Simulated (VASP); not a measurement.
# SnO2 (P1) in VASP: single point with PBE

Aim: the single point of SnO2 with PBE.

Everything below comes from runs of VASP 6.6.1. Logs are shortened: lines on timing, memory, paths and dates and some standing lists are left out, and cuts for length are marked.

## Step 1: The cell of the first run

The typed cell holds 6 atoms: a = 4.925 Å, b = 4.783 Å, c = 3.272 Å, α = 92.92°, β = 91.96°, γ = 90.80°.

## Step 2: Single point, PBE (atoms moved at random and the cell strained at random)

Input file INCAR:

```
ALGO = Normal ; EDIFF = 1E-7
ENCUT = 520 ; GGA = PE
ISIF = 2 ; ISMEAR = 0
LASPH = True ; LCHARG = False
LREAL = False ; LWAVE = False
NBANDS = 35 ; NELM = 60
PREC = Accurate ; SIGMA = 0.05
```

Input file KPOINTS:

```
k-points
0
Gamma
  6 6 8
```

Input file POSCAR:

```
SnO2
1.0
    4.9239654896     -0.0347625180     -0.0842565201
   -0.0347625180      4.7813412939     -0.1234993782
   -0.0565117067     -0.0828322915      3.2700265711
Sn O
2 4
Direct
    0.0076830809      0.0168612823      0.0056426586
    0.5000331334      0.5105579917      0.5034610990
    0.3245478624      0.2798225462     -0.0116093884
    0.1763751458      0.8094190694      0.5131774780
    0.6909837710      0.6742914105     -0.0006569141
    0.8003770065      0.2090476999      0.4899850670
```

Potentials or basis: VASP PAW PBE potentials, release 64 (Sn_d, O).

Command:

```bash
$ cat potpaw_PBE.64/Sn_d/POTCAR potpaw_PBE.64/O/POTCAR > POTCAR
$ mpirun -np 1 vasp_std > vasp.out
```

OUTCAR:

```text
EDIFF = 1E-7
   ENCUT = 520
   GGA = PE
   ISIF = 2
   ISMEAR = 0
   LASPH = True
   LREAL = False
   NELM = 60
   PREC = Accurate

 ion  position               nearest neighbor table
   1  0.008  0.017  0.006-   3 1.99   4 2.05   6 2.09   4 2.13   6 2.19   5 2.25   2 3.65   2 3.74

   2  0.500  0.511  0.503-   5 1.97   6 2.08   5 2.11   3 2.12   4 2.16   3 2.17   1 3.65   1 3.74

   3  0.325  0.280  0.988-   1 1.99   2 2.12   2 2.17
   4  0.176  0.809  0.513-   1 2.05   1 2.13   2 2.16
   5  0.691  0.674  0.999-   2 1.97   2 2.11   1 2.25
   6  0.800  0.209  0.490-   2 2.08   1 2.09   1 2.19

  LATTYP: Found a triclinic cell.
 ALAT       =     3.2715636227
 B/A-ratio  =     1.8354794853
 C/A-ratio  =     1.4620110948
 COS(alpha) =     0.0163971865
 COS(beta)  =     0.0509922347
 COS(gamma) =     0.5728591619

  Lattice vectors:

 A1 = (  -0.0565117067,  -0.0828322915,   3.2700265711)
 A2 = (  -4.9804771963,  -0.0480697735,   3.3542830912)
 A3 = (   0.0347625180,  -4.7813412939,   0.1234993782)

Analysis of symmetry for initial positions (statically):
=====================================================================
 Subroutine PRICEL returns:
 Original cell was already a primitive cell.

 Routine SETGRP: Setting up the symmetry group for a
 triclinic supercell.

 Subroutine GETGRP returns: Found  1 space group operations
 (whereof  1 operations were pure point group operations)
 out of a pool of  2 trial point group operations.

The static configuration has the point symmetry C_1 .

Analysis of symmetry for dynamics (positions and initial velocities):
=====================================================================
 Subroutine PRICEL returns:
 Original cell was already a primitive cell.

 Routine SETGRP: Setting up the symmetry group for a
 triclinic supercell.

 Subroutine GETGRP returns: Found  1 space group operations
 (whereof  1 operations were pure point group operations)
 out of a pool of  2 trial point group operations.

The dynamic configuration has the point symmetry C_1 .

 Subroutine INISYM returns: Found  1 space group operations
 (whereof  1 operations are pure point group operations),
 and found     1 'primitive' translations

----------------------------------------------------------------------------------------

                                     Primitive cell

  volume of cell :      76.9092

  direct lattice vectors                    reciprocal lattice vectors
     4.923965490 -0.034762518 -0.084256520     0.203160178  0.001568779  0.003550697
    -0.034762518  4.781341294 -0.123499378     0.001568779  0.209295377  0.005328724
    -0.056511707 -0.082832292  3.270026571     0.005293936  0.007944898  0.306100651

  length of vectors
     4.924809005  4.783062314  3.271563623     0.203197260  0.209369079  0.306249500

  position of ions in fractional coordinates (direct lattice)
     0.007683081  0.016861282  0.005642659
     0.500033133  0.510557992  0.503461099
     0.324547862  0.279822546  0.988390612
     0.176375146  0.809419069  0.513177478
     0.690983771  0.674291410  0.999343086
     0.800377006  0.209047700  0.489985067

  ion indices of the primitive-cell ions
   primitive index   ion index
                 1           1
                 2           2
                 3           3
                 4           4
                 5           5
                 6           6

----------------------------------------------------------------------------------------

 KPOINTS: k-points

Automatic generation of k-mesh.
 Grid dimensions read from file:
 generate k-points for:    6    6    8

 Generating k-lattice:

  Cartesian coordinates                     Fractional coordinates (reciprocal lattice)
     0.033860030  0.000261463  0.000591783     0.166666667 -0.000000000  0.000000000
     0.000261463  0.034882563  0.000888121     0.000000000  0.166666667  0.000000000
     0.000661742  0.000993112  0.038262581    -0.000000000  0.000000000  0.125000000

  Length of vectors
     0.033866210  0.034894846  0.038281187

  Shift w.r.t. Gamma in fractional coordinates (k-lattice)
     0.000000000  0.000000000  0.000000000

 Subroutine IBZKPT returns following result:
 ===========================================

 Found    148 irreducible k-points:

 Following reciprocal coordinates:
            Coordinates               Weight
  0.000000  0.000000  0.000000      1.000000
  0.166667  0.000000  0.000000      2.000000
  0.333333  0.000000 -0.000000      2.000000
  0.500000  0.000000 -0.000000      1.000000
 -0.000000  0.166667 -0.000000      2.000000
  0.166667  0.166667  0.000000      2.000000
[... 16 lines left out ...]
  0.333333  0.000000  0.125000      2.000000
  0.500000  0.000000  0.125000      2.000000
 [... further k-points ...]
   k-points           NKPTS =    148   k-points in BZ     NKDIM =    148   number of bands    NBANDS=     35
   number of dos      NEDOS =    301   number of ions     NIONS =      6
   total plane-waves  NPLWV =  34560
   dimension x,y,z NGX =    40 NGY =   36 NGZ =   24
   dimension x,y,z NGXF=    80 NGYF=   72 NGZF=   48
   ions per type =               2   4
   NGX,Y,Z   is equivalent  to a cutoff of  13.50, 12.51, 12.20 a.u.
   NGXF,Y,Z  is equivalent  to a cutoff of  27.01, 25.03, 24.39 a.u.
 SYSTEM =  unknown system
   PREC   = accura    normal or accurate (medium, high low for compatibility)
   ISTART =      0    job   : 0-new  1-cont  2-samecut
   ICHARG =      2    charge: 1-file 2-atom 10-const
   ISPIN  =      1    spin polarized calculation?
   LNONCOLLINEAR =      F non collinear calculations
   LSORBIT =      F    spin-orbit coupling
   LASPH  =      T    aspherical Exc in radial PAW
   ENCUT  =  520.0 eV  38.22 Ry    6.18 a.u.   9.16  8.89  6.08*2*pi/ulx,y,z
   NELM   =     60;   NELMIN=  2; NELMDL= -5     # of ELM steps
   EDIFF  = 0.1E-06   stopping-criterion for ELM
   LREAL  =      F    real-space projection
   EDIFFG = 0.1E-05   stopping-criterion for IOM
   NSW    =      0    number of steps for IOM
   IBRION =     -1    ionic relax: 0-MD 1-quasi-New 2-CG
   NFREE  =      0    steps in history (QN), initial steepest desc. (CG)
   ISIF   =      2    stress and relaxation
   ISYM   =      2    0-nonsym 1-usesym 2-fastsym
   POTIM  = 0.5000    time-step for ionic-motion
   TEBEG  =    0.0;   TEEND  =   0.0 temperature during run
   PSTRESS=    0.0 pullay stress
   NELECT =      52.0000    total number of electrons
   NUPDOWN=      -1.0000    fix difference up-down
   EMIN   =  10.00;   EMAX   =-10.00  energy-range for DOS
   EFERMI =   0.00;   METHOD = LEGACY
   ISMEAR =     0;   SIGMA  =   0.05  broadening in eV -4-tet -1-fermi 0-gaus
   EFERMI_NEDOS =   21; number of points for ismear=-14 and -15
   IALGO  =     38    algorithm
   IMIX   =      4    mixing-type and parameters
     AMIX     =   0.40;   BMIX     =  1.00
     AMIX_MAG =   1.60;   BMIX_MAG =  1.00
  volume/ion in A,a.u.               =      12.82        86.50
  Fermi-wavevector in a.u.,A,eV,Ry     =   1.436867  2.715285 28.090405  2.064587
  Thomas-Fermi vector in A             =   2.556008
   LORBIT       =      0    0 simple, 1 ext, 2 COOP (PROOUT), +10 PAW based schemes
   GGA     = PE    functional components
   LHFCALC =     F    Hartree Fock is set to
   AEXX    =    0.0000 exact exchange contribution
   IVDW    =     0    specifies the selected vdW correction
   LEPSILON=     F    determine dielectric tensor
   LRPA    =     F    only Hartree local field effects (RPA)
 non-spin polarized calculation
 Gauss-broadening in eV      SIGMA  =   0.05
  energy-cutoff  :      520.00
  volume of cell :       76.91
 maximum number of plane-waves:      2089
 NGX is ok and might be reduce to    40

 number of electron      52.0000000 magnetization

 Free energy of the ion-electron system (eV)
  ---------------------------------------------------
  ext. energy  EPLUGINS =         0.00000000
  ---------------------------------------------------
  free energy    TOTEN  =       -36.89014152 eV

  energy without entropy =      -36.89014152  energy(sigma->0) =      -36.89014152

 E-fermi :   5.5867     XC(G=0): -10.8795

 val. band max:        5.3141898653   @ k =   0.0000   0.0000   0.0000
 cond. band min:       5.8651046837   @ k =   0.0000   0.0000   0.0000
 fundamental gap:      0.5509148184
 Fermi energy:         5.5866742725

 k-point     1 :       0.0000    0.0000    0.0000
  band No.  band energies     occupation
      1     -15.7096      2.00000
      2     -15.1092      2.00000
      3     -14.9034      2.00000
      4     -14.8960      2.00000
      5     -14.8623      2.00000
      6     -14.8216      2.00000
[... 27 lines left out ...]
     34      16.7247      0.00000
     35      17.4551      0.00000

 k-point     2 :       0.1667    0.0000    0.0000
  band No.  band energies     occupation
      1     -15.6758      2.00000
      2     -15.1466      2.00000
      3     -14.9072      2.00000
      4     -14.8938      2.00000
      5     -14.8626      2.00000
      6     -14.8352      2.00000
[... 27 lines left out ...]
     34      16.9331      0.00000
     35      17.4098      0.00000

 k-point     3 :       0.3333    0.0000   -0.0000
  band No.  band energies     occupation
      1     -15.5802      2.00000
      2     -15.2610      2.00000
      3     -14.9135      2.00000
      4     -14.8896      2.00000
      5     -14.8665      2.00000
      6     -14.8490      2.00000
[... 27 lines left out ...]
     34      17.2015      0.00000
     35      17.3775      0.00000
[... 723 lines left out ...]
 k-point    23 :       0.3333    0.0000    0.1250
  band No.  band energies     occupation
      1     -15.5249      2.00000
      2     -15.2740      2.00000
      3     -14.9915      2.00000
      4     -14.9502      2.00000
      5     -14.8530      2.00000
      6     -14.8286      2.00000
[... 27 lines left out ...]
     34      17.1397      0.00000
     35      17.4458      0.00000

 k-point    24 :       0.5000    0.0000    0.1250
  band No.  band energies     occupation
      1     -15.4367      2.00000
      2     -15.3724      2.00000
      3     -14.9939      2.00000
      4     -14.9556      2.00000
      5     -14.8434      2.00000
      6     -14.8341      2.00000
[... 27 lines left out ...]
     34      17.1847      0.00000
     35      17.3656      0.00000

 [... further k-points ...]

------------------------ aborting loop because EDIFF is reached ----------------------------------------

  FORCE on cell =-STRESS in cart. coord.  units (eV):
  Direction    XX          YY          ZZ          XY          YZ          ZX
  --------------------------------------------------------------------------------------
  -------------------------------------------------------------------------------------
  Total       -0.3012017      0.1874764     -0.8200409      1.8844953      2.5271542      1.5110818
  in kB       -6.2746533      3.9055221    -17.0831470     39.2579342     52.6458474     31.4789577
  external PRESSURE =      -6.4840927 kB  Pullay stress =       0.0000000 kB

 VOLUME and BASIS-vectors are now :
 -----------------------------------------------------------------------------
  energy-cutoff  :      520.00
  volume of cell :       76.91
      direct lattice vectors                 reciprocal lattice vectors
     4.923965490 -0.034762518 -0.084256520     0.203160178  0.001568779  0.003550697
    -0.034762518  4.781341294 -0.123499378     0.001568779  0.209295377  0.005328724
    -0.056511707 -0.082832292  3.270026571     0.005293936  0.007944898  0.306100651

 POSITION                                       TOTAL-FORCE (eV/Angst)
 -----------------------------------------------------------------------------------
      0.03693      0.07989      0.01572        -1.740652     -0.569165      0.095867
      2.41595      2.38207      1.54115        -0.762880     -0.640164     -0.990735
      1.53248      1.24477      3.17016         0.364593      1.181850      0.272350
      0.81133      3.82147      1.56328         0.465470     -0.650369     -0.601870
      3.32247      3.11722      3.12638         0.835403      1.553422      0.910500
      3.90607      0.93112      1.50901         0.838067     -0.875574      0.313889
 -----------------------------------------------------------------------------------
    total drift:                               -0.000007      0.000982      0.000033

  FREE ENERGIE OF THE ION-ELECTRON SYSTEM (eV)
  ---------------------------------------------------
  free  energy   TOTEN  =       -36.8901415158 eV

  energy  without entropy=      -36.8901415158  energy(sigma->0) =      -36.89014152
```

Run time: 4 min. Hardware: 1 thread of Intel Xeon Platinum 8488C (Sapphire Rapids), shared host; peak memory 0.39 GiB.

What came out:

```yaml
Free_energy: -36.8901 eV
Pressure: -0.6 GPa
Largest_force: 1.985 eV/Å
Band_gap_on_the_k_mesh: 0.55 eV
```

Forces on the atoms (eV/Å):
```
Sn  -1.741 -0.569  0.096
Sn  -0.763 -0.640 -0.991
O    0.365  1.182  0.272
O    0.465 -0.650 -0.602
O    0.835  1.553  0.910
O    0.838 -0.876  0.314
```

Caveat: the cell differs from its parent crystal (atoms moved at random and the cell strained at random); semilocal functionals underestimate gaps, and a narrow one can read as zero; spin-orbit coupling is left out, which moves the levels of the heavy elements; forces of over 1 eV/Å act on the atoms, so gaps and moduli don't describe the material at rest.
